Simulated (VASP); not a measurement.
# TePt (P6_3/mmc) in VASP: notebook

Runs on TePt. Level: r2SCAN. Tasks: single point.

Everything below comes from runs of VASP 6.6.1. Logs are shortened: lines on timing, memory, paths and dates and some standing lists are left out, and cuts for length are marked.

### 1 The cell of the first run

It takes space group P6_3/mmc (No. 194, hexagonal). The conventional cell has a = 4.573 Å, b = 4.573 Å, c = 5.446 Å, α = 90.00°, β = 90.00°, γ = 120.00°. Te (site symmetry -6m2) has 6 Pt at 2.97 Å and 6 Te at 3.79 Å within 3.9 Å. Pt (site symmetry -3m) has 2 Pt at 2.72 Å and 6 Te at 2.97 Å within 3.6 Å.

### 2 Single point, r2SCAN (strain +0.1125 x Voigt [1, 1, 0, 0, 0, 0])

POSCAR reads:

```
TePt
1.0
    4.5734872905      0.0000000000      0.0000000000
   -2.2867436452      3.9607561775      0.0000000000
    0.0000000000      0.0000000000      5.4460000000
Te Pt
2 2
Direct
    0.3333333333      0.6666666667      0.2500000000
    0.6666666667      0.3333333333      0.7500000000
    0.0000000000      0.0000000000      0.0000000000
    0.0000000000      0.0000000000      0.5000000000
```

INCAR.step1 reads:

```
PREC = Accurate
ENCUT = 520
ISMEAR = 0
SIGMA = 0.15
LREAL = F
LASPH = T
NELM = 60
NBANDS = 24
GGA = PE
ALGO = Normal
EDIFF = 1E-4
LWAVE = T
LCHARG = F
```

INCAR.step2 reads:

```
PREC = Accurate
ENCUT = 520
EDIFF = 1E-6
ISMEAR = 0
SIGMA = 0.15
LREAL = F
LASPH = T
NELM = 60
ALGO = Normal
ISIF = 2
LWAVE = F
LCHARG = T
METAGGA = R2SCAN
LMIXTAU = T
LELF = T
LVHAR = T
NBANDS = 24
ISTART = 1
```

KPOINTS reads:

```
regular mesh
0
Gamma
  12 12 10
```

Potentials or basis: VASP PAW PBE potentials, release 64 (Te, Pt).

Command:

```sh
> cat potpaw_PBE.64/Te/POTCAR potpaw_PBE.64/Pt/POTCAR > POTCAR
> cp INCAR.step1 INCAR
> mpirun -np 1 vasp_std > vasp.out
> cp INCAR.step2 INCAR
> mpirun -np 1 vasp_std > vasp.out
```

OUTCAR:

```text
PREC = Accurate
   ENCUT = 520
   EDIFF = 1E-6
   ISMEAR = 0
   LREAL = F
   LASPH = T
   NELM = 60
   ISIF = 2
   METAGGA = R2SCAN
   ISTART = 1

 ion  position               nearest neighbor table
   1  0.333  0.667  0.250-   3 2.97   4 2.97   3 2.97   4 2.97   3 2.97   4 2.97
   2  0.667  0.333  0.750-   3 2.97   4 2.97   3 2.97   4 2.97   3 2.97   4 2.97
   3  0.000  0.000  0.000-   4 2.72   4 2.72   1 2.97   2 2.97   2 2.97   1 2.97   2 2.97   1 2.97

   4  0.000  0.000  0.500-   3 2.72   3 2.72   1 2.97   2 2.97   2 2.97   1 2.97   2 2.97   1 2.97

  LATTYP: Found a hexagonal cell.
 ALAT       =     4.5734872905
 C/A-ratio  =     1.1907762401

  Lattice vectors:

 A1 = (   4.5734872905,   0.0000000000,   0.0000000000)
 A2 = (  -2.2867436452,   3.9607561775,   0.0000000000)
 A3 = (   0.0000000000,   0.0000000000,   5.4460000000)

Analysis of symmetry for initial positions (statically):
=====================================================================
 Subroutine PRICEL returns:
 Original cell was already a primitive cell.

 Routine SETGRP: Setting up the symmetry group for a
 hexagonal supercell.

 Subroutine GETGRP returns: Found 24 space group operations
 (whereof 12 operations were pure point group operations)
 out of a pool of 24 trial point group operations.

The static configuration has the point symmetry D_3d.
 The point group associated with its full space group is D_6h.

Analysis of symmetry for dynamics (positions and initial velocities):
=====================================================================
 Subroutine PRICEL returns:
 Original cell was already a primitive cell.

 Routine SETGRP: Setting up the symmetry group for a
 hexagonal supercell.

 Subroutine GETGRP returns: Found 24 space group operations
 (whereof 12 operations were pure point group operations)
 out of a pool of 24 trial point group operations.

The dynamic configuration has the point symmetry D_3d.
 The point group associated with its full space group is D_6h.

 Subroutine INISYM returns: Found 24 space group operations
 (whereof 12 operations are pure point group operations),
 and found     1 'primitive' translations

----------------------------------------------------------------------------------------

                                     Primitive cell

  volume of cell :      98.6514

  direct lattice vectors                    reciprocal lattice vectors
     4.573487291  0.000000000  0.000000000     0.218651531  0.126238521  0.000000000
    -2.286743645  3.960756177  0.000000000     0.000000000  0.252477041  0.000000000
     0.000000000  0.000000000  5.446000000     0.000000000  0.000000000  0.183621006

  length of vectors
     4.573487291  4.573487291  5.446000000     0.252477041  0.252477041  0.183621006

  position of ions in fractional coordinates (direct lattice)
     0.333333333  0.666666667  0.250000000
     0.666666667  0.333333333  0.750000000
     0.000000000  0.000000000  0.000000000
     0.000000000  0.000000000  0.500000000

  ion indices of the primitive-cell ions
   primitive index   ion index
                 1           1
                 2           2
                 3           3
                 4           4

----------------------------------------------------------------------------------------

 KPOINTS: regular mesh

Automatic generation of k-mesh.
 Grid dimensions read from file:
 generate k-points for:   12   12   10

 Generating k-lattice:

  Cartesian coordinates                     Fractional coordinates (reciprocal lattice)
     0.018220961  0.010519877  0.000000000     0.083333333  0.000000000  0.000000000
     0.000000000  0.021039753  0.000000000     0.000000000  0.083333333  0.000000000
     0.000000000  0.000000000  0.018362101     0.000000000  0.000000000  0.100000000

  Length of vectors
     0.021039753  0.021039753  0.018362101

  Shift w.r.t. Gamma in fractional coordinates (k-lattice)
     0.000000000  0.000000000  0.000000000

 Subroutine IBZKPT returns following result:
 ===========================================

 Found    114 irreducible k-points:

 Following reciprocal coordinates:
            Coordinates               Weight
  0.000000  0.000000  0.000000      1.000000
  0.083333  0.000000  0.000000      6.000000
  0.166667 -0.000000  0.000000      6.000000
  0.250000 -0.000000  0.000000      6.000000
  0.333333  0.000000  0.000000      6.000000
  0.416667  0.000000  0.000000      6.000000
[... 16 lines left out ...]
  0.250000 -0.000000  0.100000     12.000000
  0.333333  0.000000  0.100000     12.000000
 [... further k-points ...]
   k-points           NKPTS =    114   k-points in BZ     NKDIM =    114   number of bands    NBANDS=     24
   number of dos      NEDOS =    301   number of ions     NIONS =      4
   total plane-waves  NPLWV =  54432
   dimension x,y,z NGX =    36 NGY =   36 NGZ =   42
   dimension x,y,z NGXF=    72 NGYF=   72 NGZF=   84
   ions per type =               2   2
   NGX,Y,Z   is equivalent  to a cutoff of  13.09, 13.09, 12.82 a.u.
   NGXF,Y,Z  is equivalent  to a cutoff of  26.17, 26.17, 25.64 a.u.
 SYSTEM =  unknown system
   PREC   = accura    normal or accurate (medium, high low for compatibility)
   ISTART =      1    job   : 0-new  1-cont  2-samecut
   ICHARG =      0    charge: 1-file 2-atom 10-const
   ISPIN  =      1    spin polarized calculation?
   LNONCOLLINEAR =      F non collinear calculations
   LSORBIT =      F    spin-orbit coupling
   LASPH  =      T    aspherical Exc in radial PAW
   ENCUT  =  520.0 eV  38.22 Ry    6.18 a.u.   8.50  8.50 10.13*2*pi/ulx,y,z
   NELM   =     60;   NELMIN=  2; NELMDL=  0     # of ELM steps
   EDIFF  = 0.1E-05   stopping-criterion for ELM
   LREAL  =      F    real-space projection
   EDIFFG = 0.1E-04   stopping-criterion for IOM
   NSW    =      0    number of steps for IOM
   IBRION =     -1    ionic relax: 0-MD 1-quasi-New 2-CG
   NFREE  =      0    steps in history (QN), initial steepest desc. (CG)
   ISIF   =      2    stress and relaxation
   ISYM   =      2    0-nonsym 1-usesym 2-fastsym
   POTIM  = 0.5000    time-step for ionic-motion
   TEBEG  =    0.0;   TEEND  =   0.0 temperature during run
   PSTRESS=    0.0 pullay stress
   NELECT =      32.0000    total number of electrons
   NUPDOWN=      -1.0000    fix difference up-down
   EMIN   =  10.00;   EMAX   =-10.00  energy-range for DOS
   EFERMI =   0.00;   METHOD = LEGACY
   ISMEAR =     0;   SIGMA  =   0.15  broadening in eV -4-tet -1-fermi 0-gaus
   EFERMI_NEDOS =   21; number of points for ismear=-14 and -15
   IALGO  =     38    algorithm
   IMIX   =      4    mixing-type and parameters
     AMIX     =   0.40;   BMIX     =  1.00
     AMIX_MAG =   1.60;   BMIX_MAG =  1.00
  volume/ion in A,a.u.               =      24.66       166.43
  Fermi-wavevector in a.u.,A,eV,Ry     =   1.124839  2.125638 17.214949  1.265263
  Thomas-Fermi vector in A             =   2.261513
   LORBIT       =      0    0 simple, 1 ext, 2 COOP (PROOUT), +10 PAW based schemes
   METAGGA = R2SCAN    functional components
   LHFCALC =     F    Hartree Fock is set to
   AEXX    =    0.0000 exact exchange contribution
   IVDW    =     0    specifies the selected vdW correction
   LEPSILON=     F    determine dielectric tensor
   LRPA    =     F    only Hartree local field effects (RPA)
 non-spin polarized calculation
 Gauss-broadening in eV      SIGMA  =   0.15
  energy-cutoff  :      520.00
  volume of cell :       98.65
 maximum number of plane-waves:      2691
 NGX is ok and might be reduce to    36

 number of electron      31.9999996 magnetization

 Free energy of the ion-electron system (eV)
  ---------------------------------------------------
  ext. energy  EPLUGINS =         0.00000000
  ---------------------------------------------------
  free energy    TOTEN  =      -154.01418801 eV

  energy without entropy =     -153.98264746  energy(sigma->0) =     -153.99841773

 E-fermi :   7.2957     XC(G=0): -11.1817

 val. band max:        7.2884480480   @ k =   0.0833   0.0000   0.1000
 cond. band min:       7.2982514221   @ k =   0.3333   0.0833   0.4000
 fundamental gap:      0.0098033741
 Fermi energy:         7.2957151462

 k-point     1 :       0.0000    0.0000    0.0000
  band No.  band energies     occupation
      1      -6.0873      2.00000
      2      -3.7041      2.00000
      3       1.3306      2.00000
      4       1.8373      2.00000
      5       1.8373      2.00000
      6       2.0824      2.00000
[... 16 lines left out ...]
     23      14.8622      0.00000
     24      14.8622      0.00000

 k-point     2 :       0.0833    0.0000    0.0000
  band No.  band energies     occupation
      1      -6.0340      2.00000
      2      -3.7445      2.00000
      3       1.4095      2.00000
      4       1.8611      2.00000
      5       1.9390      2.00000
      6       2.0430      2.00000
[... 16 lines left out ...]
     23      13.8849      0.00000
     24      14.5137      0.00000

 k-point     3 :       0.1667   -0.0000    0.0000
  band No.  band energies     occupation
      1      -5.8787      2.00000
      2      -3.8551      2.00000
      3       1.6423      2.00000
      4       1.8848      2.00000
      5       1.9268      2.00000
      6       2.2318      2.00000
[... 16 lines left out ...]
     23      13.0549      0.00000
     24      13.8695      0.00000

 k-point     4 :       0.2500   -0.0000    0.0000
  band No.  band energies     occupation
      1      -5.6364      2.00000
      2      -4.0129      2.00000
      3       1.5165      2.00000
      4       2.0145      2.00000
      5       2.0157      2.00000
      6       2.6686      2.00000
[... 16 lines left out ...]
     23      13.2480      0.00000
     24      13.8660      0.00000

 k-point     5 :       0.3333    0.0000    0.0000
  band No.  band energies     occupation
      1      -5.3349      2.00000
      2      -4.1992      2.00000
      3       0.9880      2.00000
      4       2.0980      2.00000
      5       2.4849      2.00000
      6       2.6796      2.00000
[... 16 lines left out ...]
     23      13.7187      0.00000
     24      14.6551      0.00000

 k-point     6 :       0.4167    0.0000    0.0000
  band No.  band energies     occupation
      1      -5.0183      2.00000
      2      -4.4082      2.00000
      3       0.5483      2.00000
      4       2.1487      2.00000
      5       2.5990      2.00000
      6       2.9233      2.00000
[... 16 lines left out ...]
     23      14.3894      0.00000
     24      15.4391      0.00000
[... 379 lines left out ...]
 k-point    21 :       0.0833    0.0000    0.1000
  band No.  band energies     occupation
      1      -5.9936      2.00000
      2      -3.8320      2.00000
      3       1.4848      2.00000
      4       1.9014      2.00000
      5       2.0267      2.00000
      6       2.1362      2.00000
[... 16 lines left out ...]
     23      13.4162      0.00000
     24      14.4073      0.00000

 k-point    22 :       0.1667   -0.0000    0.1000
  band No.  band energies     occupation
      1      -5.8406      2.00000
      2      -3.9242      2.00000
      3       1.6077      2.00000
      4       1.9656      2.00000
      5       1.9746      2.00000
      6       2.3967      2.00000
[... 16 lines left out ...]
     23      13.0212      0.00000
     24      13.9329      0.00000

 k-point    23 :       0.2500   -0.0000    0.1000
  band No.  band energies     occupation
      1      -5.6025      2.00000
      2      -4.0598      2.00000
      3       1.5655      2.00000
      4       1.8954      2.00000
      5       2.0522      2.00000
      6       2.8818      2.00000
[... 16 lines left out ...]
     23      13.2913      0.00000
     24      14.0002      0.00000

 k-point    24 :       0.3333    0.0000    0.1000
  band No.  band energies     occupation
      1      -5.3073      2.00000
      2      -4.2254      2.00000
      3       1.0300      2.00000
      4       2.1321      2.00000
      5       2.2689      2.00000
      6       2.7277      2.00000
[... 16 lines left out ...]
     23      13.9132      0.00000
     24      14.6523      0.00000

 [... further k-points ...]

------------------------ aborting loop because EDIFF is reached ----------------------------------------

  FORCE on cell =-STRESS in cart. coord.  units (eV):
  Direction    XX          YY          ZZ          XY          YZ          ZX
  --------------------------------------------------------------------------------------
  -------------------------------------------------------------------------------------
  Total       -8.3430896     -8.3430896     -2.2569108     -0.0000000      0.0000000      0.0000000
  in kB     -135.4984310   -135.4984310    -36.6540322     -0.0000000      0.0000000      0.0000000
  external PRESSURE =    -102.5502981 kB  Pullay stress =       0.0000000 kB

 VOLUME and BASIS-vectors are now :
 -----------------------------------------------------------------------------
  energy-cutoff  :      520.00
  volume of cell :       98.65
      direct lattice vectors                 reciprocal lattice vectors
     4.573487291  0.000000000  0.000000000     0.218651531  0.126238521  0.000000000
    -2.286743645  3.960756177  0.000000000     0.000000000  0.252477041  0.000000000
     0.000000000  0.000000000  5.446000000     0.000000000  0.000000000  0.183621006

 POSITION                                       TOTAL-FORCE (eV/Angst)
 -----------------------------------------------------------------------------------
     -0.00000      2.64050      1.36150        -0.000000     -0.000000      0.000000
      2.28674      1.32025      4.08450         0.000000      0.000000      0.000000
      0.00000      0.00000      0.00000         0.000000      0.000000      0.000000
      0.00000      0.00000      2.72300        -0.000000      0.000000      0.000000
 -----------------------------------------------------------------------------------
    total drift:                               -0.000000      0.000000     -0.000000

  FREE ENERGIE OF THE ION-ELECTRON SYSTEM (eV)
  ---------------------------------------------------
  free  energy   TOTEN  =      -154.0141880061 eV

  energy  without entropy=     -153.9826474580  energy(sigma->0) =     -153.99841773
```

Run time: 6.6 min. Hardware: 1 thread of Intel Xeon 6975P-C (Granite Rapids), shared host; peak memory 0.41 GiB.

Results:

```
Free energy            : -154.0142 eV
Pressure               : -10.3 GPa
Band gap on the k mesh : zero (bands 16 and 17 overlap by 1.59 eV)
```

Caveat: the cell differs from its parent crystal (strain +0.1125 x Voigt [1, 1, 0, 0, 0, 0]); the stress differs along the axes, from -14 to -4 GPa; the PAW data sets were made with another functional, which shifts forces and pressure a little; spin-orbit coupling is left out, which moves the levels of the heavy elements.

(Continued in part 2 of 2.)
